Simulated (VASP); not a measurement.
Here is a VASP 6.6.1 calculation.

Contents of INCAR:

```
SYSTEM = Fe2O3
PREC = Accurate ; ENCUT = 520
EDIFF = 1E-7 ; ISMEAR = -1
SIGMA = 0.05 ; LREAL = .False.
LASPH = .True. ; NELM = 60
ALGO = Normal ; ISIF = 2
LWAVE = .False. ; LCHARG = .False.
GGA = PE ; NBANDS = 45
```

Contents of KPOINTS:

```
regular mesh
0
Gamma
  5 5 5
  0 0 0
```

The input POSCAR:

```
Fe2O3
1.0
    2.5190000000      1.4543453300      4.5906666700
   -2.5190000000      1.4543453300      4.5906666700
    0.0000000000     -2.9086906600      4.5906666700
Fe O
4 6
Direct
    0.3553000000      0.3553000000      0.3553000000
    0.1447000000      0.1447000000      0.1447000000
    0.6447000000      0.6447000000      0.6447000000
    0.8553000000      0.8553000000      0.8553000000
    0.5559000000      0.9441000000      0.2500000000
    0.2500000000      0.5559000000      0.9441000000
    0.9441000000      0.2500000000      0.5559000000
    0.4441000000      0.0559000000      0.7500000000
    0.7500000000      0.4441000000      0.0559000000
    0.0559000000      0.7500000000      0.4441000000
```

Potentials or basis: VASP PAW PBE potentials, release 64 (Fe, O).

Launch:

```console
$ cat potpaw_PBE.64/Fe/POTCAR potpaw_PBE.64/O/POTCAR > POTCAR
$ mpirun -np 1 vasp_std > vasp.out
```

Task: Estimate the largest force.

Result: 0.570 eV/Å.

Task: What does it give for the band gap on the k mesh?

Result: Zero (band 34 reaches 4.03 eV, above the bottom of band 35 at 3.69 eV).

Task: What does it give for the pressure?

Result: -26.3 GPa.

Stress tensor (GPa, compression positive):
```
-28.34   0.00   0.00
  0.00 -28.34   0.00
  0.00   0.00 -22.33
```

Caveat: the run has no spin polarisation; semilocal functionals often make such compounds metallic where correlation or magnetic order opens a gap, which also shifts bond lengths. With open d or f shells a metallic result of PBE can be an artefact of self-interaction; +U or a hybrid may open a gap.

The PBE single point behind this (10 atoms in its input) needed 1.8 min of wall time on one MPI rank of AMD EPYC 7R13 (Zen 3). The host was shared, so the time is rough.
